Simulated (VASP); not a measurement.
# Mg (P6/mmm) in VASP: a series of runs

Mg is run at these levels: PBE; tasks: single point, relaxation of cell and atoms.

All numbers are computed with VASP 6.6.1; they aren't measurements. Logs are shortened: lines on timing, memory, paths and dates and some standing lists are left out, and cuts for length are marked.

## (1) The cell of the first run

Symmetry: P6/mmm, No. 191, hexagonal system. The conventional cell has a = 3.042 Å, b = 3.042 Å, c = 14.998 Å, α = 90.00°, β = 90.00°, γ = 120.00°. Within 4.0 Å of Mg (site symmetry 6/mmm) lie 6 Mg at 3.04 Å.

This isn't the form of Mg at room conditions, which is hcp.

## (2) Single point, PBE (atoms taken out, then relaxed in part)

The input, INCAR:

```
SYSTEM = Mg
  ALGO = Fast
  EDIFF = 1E-6
  ENCUT = 520
  GGA = PE
  ISIF = 2
  ISMEAR = 0
  LASPH = .TRUE.
  LCHARG = .FALSE.
  LREAL = .FALSE.
  LWAVE = .FALSE.
  NBANDS = 7
  NELM = 60
  PREC = Accurate
  SIGMA = 0.1
```

The input, KPOINTS:

```
k-points
0
G
  12 12 4
  0 0 0
```

The input, POSCAR:

```
Mg
1.0
    3.0416162499      0.0000000000      0.0000000000
   -1.5208081249      2.6341169409      0.0000000000
    0.0000000000      0.0000000000     14.9979166165
Mg
1
Direct
    0.0000000000      0.0000000000      0.0000000000
```

Potentials or basis: VASP PAW PBE potentials, release 64 (Mg).

The run is started by

```
$ cat potpaw_PBE.64/Mg/POTCAR > POTCAR
$ mpirun -np 1 vasp_std > vasp.out
```

OUTCAR:

```text
SYSTEM = Mg
   EDIFF = 1E-6
   ENCUT = 520
   GGA = PE
   ISIF = 2
   ISMEAR = 0
   LASPH = .TRUE.
   LREAL = .FALSE.
   NELM = 60
   PREC = Accurate

 ion  position               nearest neighbor table
   1  0.000  0.000  0.000-

  LATTYP: Found a hexagonal cell.
 ALAT       =     3.0416162499
 C/A-ratio  =     4.9309036329

  Lattice vectors:

 A1 = (   3.0416162499,   0.0000000000,   0.0000000000)
 A2 = (  -1.5208081249,   2.6341169409,   0.0000000000)
 A3 = (   0.0000000000,   0.0000000000,  14.9979166165)

Analysis of symmetry for initial positions (statically):
=====================================================================
 Subroutine PRICEL returns:
 Original cell was already a primitive cell.

 Routine SETGRP: Setting up the symmetry group for a
 hexagonal supercell.

 Subroutine GETGRP returns: Found 24 space group operations
 (whereof 24 operations were pure point group operations)
 out of a pool of 24 trial point group operations.

The static configuration has the point symmetry D_6h.

Analysis of symmetry for dynamics (positions and initial velocities):
=====================================================================
 Subroutine PRICEL returns:
 Original cell was already a primitive cell.

 Routine SETGRP: Setting up the symmetry group for a
 hexagonal supercell.

 Subroutine GETGRP returns: Found 24 space group operations
 (whereof 24 operations were pure point group operations)
 out of a pool of 24 trial point group operations.

The dynamic configuration has the point symmetry D_6h.

 Subroutine INISYM returns: Found 24 space group operations
 (whereof 24 operations are pure point group operations),
 and found     1 'primitive' translations

----------------------------------------------------------------------------------------

                                     Primitive cell

  volume of cell :     120.1629

  direct lattice vectors                    reciprocal lattice vectors
     3.041616250  0.000000000  0.000000000     0.328772573  0.189816933  0.000000000
    -1.520808125  2.634116941  0.000000000     0.000000000  0.379633867  0.000000000
     0.000000000  0.000000000 14.997916616     0.000000000  0.000000000  0.066675927

  length of vectors
     3.041616250  3.041616250 14.997916616     0.379633867  0.379633867  0.066675927

  position of ions in fractional coordinates (direct lattice)
     0.000000000  0.000000000  0.000000000

  ion indices of the primitive-cell ions
   primitive index   ion index
                 1           1

----------------------------------------------------------------------------------------

 KPOINTS: k-points

Automatic generation of k-mesh.
 Grid dimensions read from file:
 generate k-points for:   12   12    4

 Generating k-lattice:

  Cartesian coordinates                     Fractional coordinates (reciprocal lattice)
     0.027397714  0.015818078  0.000000000     0.083333333  0.000000000  0.000000000
     0.000000000  0.031636156  0.000000000     0.000000000  0.083333333  0.000000000
     0.000000000  0.000000000  0.016668982     0.000000000  0.000000000  0.250000000

  Length of vectors
     0.031636156  0.031636156  0.016668982

  Shift w.r.t. Gamma in fractional coordinates (k-lattice)
     0.000000000  0.000000000  0.000000000

 Subroutine IBZKPT returns following result:
 ===========================================

 Found     57 irreducible k-points:

 Following reciprocal coordinates:
            Coordinates               Weight
  0.000000  0.000000  0.000000      1.000000
  0.083333 -0.000000  0.000000      6.000000
  0.166667  0.000000  0.000000      6.000000
  0.250000 -0.000000  0.000000      6.000000
  0.333333  0.000000  0.000000      6.000000
  0.416667 -0.000000  0.000000      6.000000
[... 16 lines left out ...]
  0.250000 -0.000000  0.250000     12.000000
  0.333333  0.000000  0.250000     12.000000
 [... further k-points ...]
   k-points           NKPTS =     57   k-points in BZ     NKDIM =     57   number of bands    NBANDS=      7
   number of dos      NEDOS =    301   number of ions     NIONS =      1
   total plane-waves  NPLWV =  64512
   dimension x,y,z NGX =    24 NGY =   24 NGZ =  112
   dimension x,y,z NGXF=    48 NGYF=   48 NGZF=  224
   ions per type =               1
   NGX,Y,Z   is equivalent  to a cutoff of  13.12, 13.12, 12.41 a.u.
   NGXF,Y,Z  is equivalent  to a cutoff of  26.24, 26.24, 24.83 a.u.
 SYSTEM =  Mg
   PREC   = accura    normal or accurate (medium, high low for compatibility)
   ISTART =      0    job   : 0-new  1-cont  2-samecut
   ICHARG =      2    charge: 1-file 2-atom 10-const
   ISPIN  =      1    spin polarized calculation?
   LNONCOLLINEAR =      F non collinear calculations
   LSORBIT =      F    spin-orbit coupling
   LASPH  =      T    aspherical Exc in radial PAW
   ENCUT  =  520.0 eV  38.22 Ry    6.18 a.u.   5.66  5.66 27.89*2*pi/ulx,y,z
   NELM   =     60;   NELMIN=  2; NELMDL= -5     # of ELM steps
   EDIFF  = 0.1E-05   stopping-criterion for ELM
   LREAL  =      F    real-space projection
   EDIFFG = 0.1E-04   stopping-criterion for IOM
   NSW    =      0    number of steps for IOM
   IBRION =     -1    ionic relax: 0-MD 1-quasi-New 2-CG
   NFREE  =      0    steps in history (QN), initial steepest desc. (CG)
   ISIF   =      2    stress and relaxation
   ISYM   =      2    0-nonsym 1-usesym 2-fastsym
   POTIM  = 0.5000    time-step for ionic-motion
   TEBEG  =    0.0;   TEEND  =   0.0 temperature during run
   PSTRESS=    0.0 pullay stress
   NELECT =       2.0000    total number of electrons
   NUPDOWN=      -1.0000    fix difference up-down
   EMIN   =  10.00;   EMAX   =-10.00  energy-range for DOS
   EFERMI =   0.00;   METHOD = LEGACY
   ISMEAR =     0;   SIGMA  =   0.10  broadening in eV -4-tet -1-fermi 0-gaus
   EFERMI_NEDOS =   21; number of points for ismear=-14 and -15
   IALGO  =     68    algorithm
   IMIX   =      4    mixing-type and parameters
     AMIX     =   0.40;   BMIX     =  1.00
     AMIX_MAG =   1.60;   BMIX_MAG =  1.00
  volume/ion in A,a.u.               =     120.16       810.90
  Fermi-wavevector in a.u.,A,eV,Ry     =   0.417986  0.789878  2.377101  0.174712
  Thomas-Fermi vector in A             =   1.378588
   LORBIT       =      0    0 simple, 1 ext, 2 COOP (PROOUT), +10 PAW based schemes
   GGA     = PE    functional components
   LHFCALC =     F    Hartree Fock is set to
   AEXX    =    0.0000 exact exchange contribution
   IVDW    =     0    specifies the selected vdW correction
   LEPSILON=     F    determine dielectric tensor
   LRPA    =     F    only Hartree local field effects (RPA)
 non-spin polarized calculation
 RMM-DIIS sequential band-by-band and
 Gauss-broadening in eV      SIGMA  =   0.10
  energy-cutoff  :      520.00
  volume of cell :      120.16
 maximum number of plane-waves:      3263
 NGX is ok and might be reduce to    24
   NGX = 11   NGY = 11   NGZ = 55

 number of electron       2.0000000 magnetization

 Free energy of the ion-electron system (eV)
  ---------------------------------------------------
  ext. energy  EPLUGINS =         0.00000000
  ---------------------------------------------------
  free energy    TOTEN  =        -0.90303809 eV

  energy without entropy =       -0.89554459  energy(sigma->0) =       -0.89929134

 E-fermi :  -2.3348     XC(G=0):  -2.7422

 val. band max:       -2.3409558019   @ k =   0.1667   0.0000   0.0000
 cond. band min:      -2.3081299486   @ k =   0.4167   0.1667   0.5000
 fundamental gap:      0.0328258534
 Fermi energy:        -2.3347741182

 k-point     1 :       0.0000    0.0000    0.0000
  band No.  band energies     occupation
      1      -7.5337      2.00000
      2      -2.9170      2.00000
      3       0.2450      0.00000
      4       1.4691      0.00000
      5       1.6976      0.00000
      6       4.4151      0.00000
      7       4.4671      0.00000

 k-point     2 :       0.0833   -0.0000    0.0000
  band No.  band energies     occupation
      1      -7.3829      2.00000
      2      -2.7730      2.00000
      3       0.3939      0.00000
      4       1.6181      0.00000
      5       1.8464      0.00000
      6       4.5578      0.00000
      7       4.6149      0.00000

 k-point     3 :       0.1667    0.0000    0.0000
  band No.  band energies     occupation
      1      -6.9326      2.00000
      2      -2.3410      1.06966
      3       0.8389      0.00000
      4       2.0650      0.00000
      5       2.2910      0.00000
      6       4.9626      0.00000
      7       5.0584      0.00000

 k-point     4 :       0.2500   -0.0000    0.0000
  band No.  band energies     occupation
      1      -6.1888      2.00000
      2      -1.6207      0.00000
      3       1.5669      0.00000
      4       2.8100      0.00000
      5       3.0014      0.00000
      6       4.0707      0.00000
      7       5.7822      0.00000

 k-point     5 :       0.3333    0.0000    0.0000
  band No.  band energies     occupation
      1      -5.1626      2.00000
      2      -0.6120      0.00000
      3       1.6241      0.00000
      4       2.7221      0.00000
      5       3.8532      0.00000
      6       4.1122      0.00000
      7       6.3053      0.00000
[... 161 lines left out ...]
 k-point    22 :       0.1667    0.0000    0.2500
  band No.  band energies     occupation
      1      -6.9326      2.00000
      2      -2.3410      1.07069
      3       0.8704      0.00000
      4       1.7684      0.00000
      5       2.7358      0.00000
      6       4.1536      0.00000
      7       5.9302      0.00000

 k-point    23 :       0.2500   -0.0000    0.2500
  band No.  band energies     occupation
      1      -6.1888      2.00000
      2      -1.6207      0.00000
      3       1.5964      0.00000
      4       2.5126      0.00000
      5       3.4274      0.00000
      6       4.0770      0.00000
      7       4.9554      0.00000

 k-point    24 :       0.3333    0.0000    0.2500
  band No.  band energies     occupation
      1      -5.1626      2.00000
      2      -0.6121      0.00000
      3       1.6245      0.00000
      4       2.7560      0.00000
      5       3.5683      0.00000
      6       4.5402      0.00000
      7       5.9336      0.00000

 [... further k-points ...]

------------------------ aborting loop because EDIFF is reached ----------------------------------------

  FORCE on cell =-STRESS in cart. coord.  units (eV):
  Direction    XX          YY          ZZ          XY          YZ          ZX
  --------------------------------------------------------------------------------------
  -------------------------------------------------------------------------------------
  Total        0.0029789      0.0029789     -0.0002129      0.0000000     -0.0000000      0.0000000
  in kB        0.0397187      0.0397187     -0.0028380      0.0000000     -0.0000000      0.0000000
  external PRESSURE =       0.0255331 kB  Pullay stress =       0.0000000 kB

 VOLUME and BASIS-vectors are now :
 -----------------------------------------------------------------------------
  energy-cutoff  :      520.00
  volume of cell :      120.16
      direct lattice vectors                 reciprocal lattice vectors
     3.041616250  0.000000000  0.000000000     0.328772573  0.189816933  0.000000000
    -1.520808125  2.634116941  0.000000000     0.000000000  0.379633867  0.000000000
     0.000000000  0.000000000 14.997916616     0.000000000  0.000000000  0.066675927

 POSITION                                       TOTAL-FORCE (eV/Angst)
 -----------------------------------------------------------------------------------
      0.00000      0.00000      0.00000         0.000000      0.000000      0.000000
 -----------------------------------------------------------------------------------
    total drift:                                0.000000      0.000000     -0.000000

  FREE ENERGIE OF THE ION-ELECTRON SYSTEM (eV)
  ---------------------------------------------------
  free  energy   TOTEN  =        -0.9030380906 eV

  energy  without entropy=       -0.8955445909  energy(sigma->0) =       -0.89929134
```

Run time: 49 s. Hardware: 1 thread of AMD EPYC 7R43 (Zen 3), shared host; peak memory 0.22 GiB.

What came out:

```yaml
Free_energy: -0.9030 eV
Pressure: 0.0 GPa
Band_gap_on_the_k_mesh: zero (bands 1 and 2 overlap by 1.83 eV)
```

Caveat: the cell differs from its parent crystal (atoms taken out, then relaxed in part).

## (3) Relaxation of cell and atoms, PBE (atoms taken out)

The input, INCAR:

```
SYSTEM = Mg
PREC = Accurate
ENCUT = 600
EDIFF = 1E-6
ISMEAR = 0
SIGMA = 0.1
LREAL = .FALSE.
LASPH = .TRUE.
NELM = 80
ALGO = Fast
ISIF = 3
LWAVE = .FALSE.
LCHARG = .FALSE.
GGA = PE
IBRION = 2
NSW = 90
EDIFFG = -0.025
```

The input, KPOINTS:

```
regular mesh
0
G
  12 12 4
  0 0 0
```

The input, POSCAR:

```
Mg
1.0
    3.0948326470      0.0000000000      0.0000000000
   -1.5474163235      2.6802036927      0.0000000000
    0.0000000000      0.0000000000     14.9980976599
Mg
1
Direct
    0.0000000000      0.0000000000      0.0000000000
```

Potentials or basis: VASP PAW PBE potentials, release 64 (Mg).

The run is started by

```
$ cat potpaw_PBE.64/Mg/POTCAR > POTCAR
$ mpirun -np 1 vasp_std > vasp.out
```

Wall time 76 s (1 thread of AMD EPYC 7R43 (Zen 3), shared host); peak memory 0.29 GiB.

It converged, with:

```
Free energy                           : -0.9031 eV
Relaxed cell                          : a = 3.043 Å, b = 3.043 Å, c = 14.998 Å, α = 90.00°, β = 90.00°, γ = 120.00°
Space group after relaxing (to 0.1 Å) : P6/mmm (No. 191)
Energy gained by relaxing             : 4.8 meV/atom
Ionic steps                           : 3
Pressure after relaxing               : 0.0 GPa
Band gap on the k mesh                : zero (bands 1 and 2 overlap by 1.83 eV)
```

The path:
```tsv
step	energy change (eV)	largest force (eV/Å)	pressure (GPa)	volume (Å³)
1	0.0000	0.0000	-0.23	124.41
2	-0.0045	0.0000	-0.06	121.15
3	-0.0048	0.0000	0.00	120.24
```

Final structure:
```
Mg
1.0
     3.04253    0.00000    0.00000
    -1.52126    2.63490    0.00000
     0.00000    0.00000   14.99812
Mg
1
Direct
  0.00000 0.00000 0.00000
```

Levels at points of the mesh, in eV from the Fermi level:
```csv
k point,band 1,band 2,band 3,band 4,band 5
"(0.00, 0.00, 0.00)",-5.20,-0.58,2.58,3.81,4.05
"(0.50, 0.00, 0.00)",-0.38,0.58,4.50,4.71,7.82
"(0.00, 0.00, 0.50)",-5.20,-0.58,2.65,3.36,5.14
"(0.50, 0.00, 0.50)",-0.38,0.58,4.50,4.71,7.86
```

Caveat: the cell differs from its parent crystal (atoms taken out).
